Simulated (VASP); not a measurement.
# SrO (Fm-3m) in VASP: single point with PBE

Aim: the single point of SrO with PBE.

Everything below comes from runs of VASP 6.6.1. Logs are shortened: lines on timing, memory, paths and dates and some standing lists are left out, and cuts for length are marked.

## 1. The cell of the first run

It takes space group Fm-3m (No. 225, cubic). Conventional cell: a = 5.143 Å, b = 5.143 Å, c = 5.143 Å, α = 90.00°, β = 90.00°, γ = 90.00°. Within 3.4 Å of Sr (site symmetry m-3m) lie 6 O at 2.57 Å. O (site symmetry m-3m) has 6 Sr at 2.57 Å within 3.4 Å.

## 2. Single point, PBE (strained cell)

INCAR

```
SYSTEM = SrO
PREC = Accurate ; ENCUT = 600
EDIFF = 1E-6 ; ISMEAR = 0
SIGMA = 0.02 ; LREAL = .False.
LASPH = .True. ; NELM = 120
ALGO = Normal ; ISIF = 2
LWAVE = .False. ; LCHARG = .True.
GGA = PE ; LELF = .True.
LVHAR = .True. ; NBANDS = 15
GGA_COMPAT = .False.
```

KPOINTS

```
Automatic mesh
0
Gamma
  6 6 6
  0 0 0
```

POSCAR

```
SrO
1.0
    0.0000000000      2.5715098935      2.5715098935
    2.5715098935      0.0000000000      2.5715098935
    2.5715098935      2.5715098935      0.0000000000
Sr O
1 1
Direct
    0.0000000000      0.0000000000      0.0000000000
    0.5000000000      0.5000000000      0.5000000000
```

Potentials or basis: VASP PAW PBE potentials, release 64 (Sr_sv, O).

Command:

```sh
$ cat potpaw_PBE.64/Sr_sv/POTCAR potpaw_PBE.64/O/POTCAR > POTCAR
$ mpirun -np 1 vasp_std > vasp.out
```

OUTCAR:

```text
SYSTEM = SrO
   PREC = Accurate
   ENCUT = 600
   EDIFF = 1E-6
   ISMEAR = 0
   LREAL = .False.
   LASPH = .True.
   NELM = 120
   ISIF = 2
   GGA = PE

 ion  position               nearest neighbor table
   1  0.000  0.000  0.000-   2 2.57   2 2.57   2 2.57   2 2.57   2 2.57   2 2.57
   2  0.500  0.500  0.500-   1 2.57   1 2.57   1 2.57   1 2.57   1 2.57   1 2.57

  LATTYP: Found a face centered cubic cell.
 ALAT       =     5.1430197870

  Lattice vectors:

 A1 = (   0.0000000000,   2.5715098935,   2.5715098935)
 A2 = (   2.5715098935,   0.0000000000,   2.5715098935)
 A3 = (   2.5715098935,   2.5715098935,   0.0000000000)

Analysis of symmetry for initial positions (statically):
=====================================================================
 Subroutine PRICEL returns:
 Original cell was already a primitive cell.

 Routine SETGRP: Setting up the symmetry group for a
 face centered cubic supercell.

 Subroutine GETGRP returns: Found 48 space group operations
 (whereof 48 operations were pure point group operations)
 out of a pool of 48 trial point group operations.

The static configuration has the point symmetry O_h .

Analysis of symmetry for dynamics (positions and initial velocities):
=====================================================================
 Subroutine PRICEL returns:
 Original cell was already a primitive cell.

 Routine SETGRP: Setting up the symmetry group for a
 face centered cubic supercell.

 Subroutine GETGRP returns: Found 48 space group operations
 (whereof 48 operations were pure point group operations)
 out of a pool of 48 trial point group operations.

The dynamic configuration has the point symmetry O_h .

 Subroutine INISYM returns: Found 48 space group operations
 (whereof 48 operations are pure point group operations),
 and found     1 'primitive' translations

----------------------------------------------------------------------------------------

                                     Primitive cell

  volume of cell :      34.0091

  direct lattice vectors                    reciprocal lattice vectors
     0.000000000  2.571509894  2.571509894    -0.194438295  0.194438295  0.194438295
     2.571509894  0.000000000  2.571509894     0.194438295 -0.194438295  0.194438295
     2.571509894  2.571509894  0.000000000     0.194438295  0.194438295 -0.194438295

  length of vectors
     3.636664167  3.636664167  3.636664167     0.336777006  0.336777006  0.336777006

  position of ions in fractional coordinates (direct lattice)
     0.000000000  0.000000000  0.000000000
     0.500000000  0.500000000  0.500000000

  ion indices of the primitive-cell ions
   primitive index   ion index
                 1           1
                 2           2

----------------------------------------------------------------------------------------

 KPOINTS: Automatic mesh

Automatic generation of k-mesh.
 Grid dimensions read from file:
 generate k-points for:    6    6    6

 Generating k-lattice:

  Cartesian coordinates                     Fractional coordinates (reciprocal lattice)
    -0.032406383  0.032406383  0.032406383     0.166666667  0.000000000  0.000000000
     0.032406383 -0.032406383  0.032406383     0.000000000  0.166666667  0.000000000
     0.032406383  0.032406383 -0.032406383     0.000000000  0.000000000  0.166666667

  Length of vectors
     0.056129501  0.056129501  0.056129501

  Shift w.r.t. Gamma in fractional coordinates (k-lattice)
     0.000000000  0.000000000  0.000000000

 Subroutine IBZKPT returns following result:
 ===========================================

 Found     16 irreducible k-points:

 Following reciprocal coordinates:
            Coordinates               Weight
  0.000000  0.000000  0.000000      1.000000
  0.166667  0.000000  0.000000      8.000000
  0.333333  0.000000  0.000000      8.000000
  0.500000  0.000000  0.000000      4.000000
  0.166667  0.166667  0.000000      6.000000
  0.333333  0.166667  0.000000     24.000000
[... 8 lines left out ...]
 -0.333333  0.333333  0.166667     24.000000
 -0.333333  0.500000  0.166667     12.000000
   k-points           NKPTS =     16   k-points in BZ     NKDIM =     16   number of bands    NBANDS=     15
   number of dos      NEDOS =    301   number of ions     NIONS =      2
   total plane-waves  NPLWV =  27000
   dimension x,y,z NGX =    30 NGY =   30 NGZ =   30
   dimension x,y,z NGXF=    60 NGYF=   60 NGZF=   60
   ions per type =               1   1
   NGX,Y,Z   is equivalent  to a cutoff of  13.71, 13.71, 13.71 a.u.
   NGXF,Y,Z  is equivalent  to a cutoff of  27.43, 27.43, 27.43 a.u.
 SYSTEM =  SrO
   PREC   = accura    normal or accurate (medium, high low for compatibility)
   ISTART =      0    job   : 0-new  1-cont  2-samecut
   ICHARG =      2    charge: 1-file 2-atom 10-const
   ISPIN  =      1    spin polarized calculation?
   LNONCOLLINEAR =      F non collinear calculations
   LSORBIT =      F    spin-orbit coupling
   LASPH  =      T    aspherical Exc in radial PAW
   ENCUT  =  600.0 eV  44.10 Ry    6.64 a.u.   7.26  7.26  7.26*2*pi/ulx,y,z
   NELM   =    120;   NELMIN=  2; NELMDL= -5     # of ELM steps
   EDIFF  = 0.1E-05   stopping-criterion for ELM
   LREAL  =      F    real-space projection
   EDIFFG = 0.1E-04   stopping-criterion for IOM
   NSW    =      0    number of steps for IOM
   IBRION =     -1    ionic relax: 0-MD 1-quasi-New 2-CG
   NFREE  =      0    steps in history (QN), initial steepest desc. (CG)
   ISIF   =      2    stress and relaxation
   ISYM   =      2    0-nonsym 1-usesym 2-fastsym
   POTIM  = 0.5000    time-step for ionic-motion
   TEBEG  =    0.0;   TEEND  =   0.0 temperature during run
   PSTRESS=    0.0 pullay stress
   NELECT =      16.0000    total number of electrons
   NUPDOWN=      -1.0000    fix difference up-down
   EMIN   =  10.00;   EMAX   =-10.00  energy-range for DOS
   EFERMI =   0.00;   METHOD = LEGACY
   ISMEAR =     0;   SIGMA  =   0.02  broadening in eV -4-tet -1-fermi 0-gaus
   EFERMI_NEDOS =   21; number of points for ismear=-14 and -15
   IALGO  =     38    algorithm
   IMIX   =      4    mixing-type and parameters
     AMIX     =   0.40;   BMIX     =  1.00
     AMIX_MAG =   1.60;   BMIX_MAG =  1.00
  volume/ion in A,a.u.               =      17.00       114.75
  Fermi-wavevector in a.u.,A,eV,Ry     =   1.273259  2.406110 22.057595  1.621188
  Thomas-Fermi vector in A             =   2.406092
   LORBIT       =      0    0 simple, 1 ext, 2 COOP (PROOUT), +10 PAW based schemes
   GGA     = PE    functional components
   LHFCALC =     F    Hartree Fock is set to
   AEXX    =    0.0000 exact exchange contribution
   IVDW    =     0    specifies the selected vdW correction
   LEPSILON=     F    determine dielectric tensor
   LRPA    =     F    only Hartree local field effects (RPA)
 non-spin polarized calculation
 Gauss-broadening in eV      SIGMA  =   0.02
  energy-cutoff  :      600.00
  volume of cell :       34.01
 maximum number of plane-waves:      1158
 NGX is ok and might be reduce to    30

 number of electron      15.9999997 magnetization

 Free energy of the ion-electron system (eV)
  ---------------------------------------------------
  ext. energy  EPLUGINS =         0.00000000
  ---------------------------------------------------
  free energy    TOTEN  =       -12.04340811 eV

  energy without entropy =      -12.04340811  energy(sigma->0) =      -12.04340811

 E-fermi :   1.8692     XC(G=0): -10.0233

 val. band max:        1.6595610470   @ k =   0.0000   0.0000   0.0000
 cond. band min:       4.9256238091   @ k =   0.5000   0.5000   0.0000
 fundamental gap:      3.2660627621
 Fermi energy:         1.8691797038

 k-point     1 :       0.0000    0.0000    0.0000
  band No.  band energies     occupation
      1     -30.7310      2.00000
      2     -13.4298      2.00000
      3     -12.3695      2.00000
      4     -12.3695      2.00000
      5     -12.3695      2.00000
      6       1.6596      2.00000
      7       1.6596      2.00000
      8       1.6596      2.00000
      9       5.6392      0.00000
     10       7.8697      0.00000
     11       7.8697      0.00000
     12       7.8697      0.00000
     13      10.0355      0.00000
     14      10.0355      0.00000
     15      14.3697      0.00000

 k-point     2 :       0.1667    0.0000    0.0000
  band No.  band energies     occupation
      1     -30.6970      2.00000
      2     -13.9919      2.00000
      3     -12.3902      2.00000
      4     -12.3902      2.00000
      5     -11.8910      2.00000
      6       0.9383      2.00000
      7       1.3315      2.00000
      8       1.3315      2.00000
      9       6.7894      0.00000
     10       7.6715      0.00000
     11       8.4031      0.00000
     12       8.4031      0.00000
     13      10.7320      0.00000
     14      10.7320      0.00000
     15      16.0216      0.00000

 k-point     3 :       0.3333    0.0000    0.0000
  band No.  band energies     occupation
      1     -30.6280      2.00000
      2     -14.6801      2.00000
      3     -12.4310      2.00000
      4     -12.4310      2.00000
      5     -11.3705      2.00000
      6      -0.0884      2.00000
      7       0.7701      2.00000
      8       0.7701      2.00000
      9       7.8505      0.00000
     10       8.9348      0.00000
     11       9.6942      0.00000
     12       9.6942      0.00000
     13      12.2951      0.00000
     14      12.2951      0.00000
     15      17.5155      0.00000
[... 199 lines left out ...]
 k-point    15 :      -0.3333    0.3333    0.1667
  band No.  band energies     occupation
      1     -30.5619      2.00000
      2     -14.4158      2.00000
      3     -12.8999      2.00000
      4     -12.7551      2.00000
      5     -11.6796      2.00000
      6       0.3325      2.00000
      7       0.9851      2.00000
      8       1.0470      2.00000
      9       7.8673      0.00000
     10       7.9940      0.00000
     11      10.6397      0.00000
     12      11.7552      0.00000
     13      13.1040      0.00000
     14      14.6425      0.00000
     15      15.3638      0.00000

 k-point    16 :      -0.3333    0.5000    0.1667
  band No.  band energies     occupation
      1     -30.5518      2.00000
      2     -13.9907      2.00000
      3     -13.1840      2.00000
      4     -12.8892      2.00000
      5     -11.9668      2.00000
      6       0.7757      2.00000
      7       1.1973      2.00000
      8       1.3204      2.00000
      9       6.3068      0.00000
     10       9.2404      0.00000
     11      10.1150      0.00000
     12      12.6551      0.00000
     13      12.7591      0.00000
     14      14.6276      0.00000
     15      15.1441      0.00000

------------------------ aborting loop because EDIFF is reached ----------------------------------------

  FORCE on cell =-STRESS in cart. coord.  units (eV):
  Direction    XX          YY          ZZ          XY          YZ          ZX
  --------------------------------------------------------------------------------------
  -------------------------------------------------------------------------------------
  Total        0.6838558      0.6838558      0.6838558      0.0000000      0.0000000     -0.0000000
  in kB       32.2166615     32.2166615     32.2166615      0.0000000      0.0000000     -0.0000000
  external PRESSURE =      32.2166615 kB  Pullay stress =       0.0000000 kB

 VOLUME and BASIS-vectors are now :
 -----------------------------------------------------------------------------
  energy-cutoff  :      600.00
  volume of cell :       34.01
      direct lattice vectors                 reciprocal lattice vectors
     0.000000000  2.571509894  2.571509894    -0.194438295  0.194438295  0.194438295
     2.571509894  0.000000000  2.571509894     0.194438295 -0.194438295  0.194438295
     2.571509894  2.571509894  0.000000000     0.194438295  0.194438295 -0.194438295

 POSITION                                       TOTAL-FORCE (eV/Angst)
 -----------------------------------------------------------------------------------
      0.00000      0.00000      0.00000        -0.000000     -0.000000     -0.000000
      2.57151      2.57151      2.57151         0.000000      0.000000      0.000000
 -----------------------------------------------------------------------------------
    total drift:                                0.000000      0.000000      0.000000

  FREE ENERGIE OF THE ION-ELECTRON SYSTEM (eV)
  ---------------------------------------------------
  free  energy   TOTEN  =       -12.0434081091 eV

  energy  without entropy=      -12.0434081091  energy(sigma->0) =      -12.04340811
```

Wall time 18 s (1 thread of Intel Xeon 8481C, shared host); peak memory 0.17 GiB.

What came out:

```
Free energy            : -12.0434 eV
Pressure               : 3.2 GPa
Band gap on the k mesh : 3.27 eV (least direct gap 3.35 eV)
```

Caveat: the cell differs from its parent crystal (strained cell); the cell stands under pressure. A k mesh can miss the band edges.
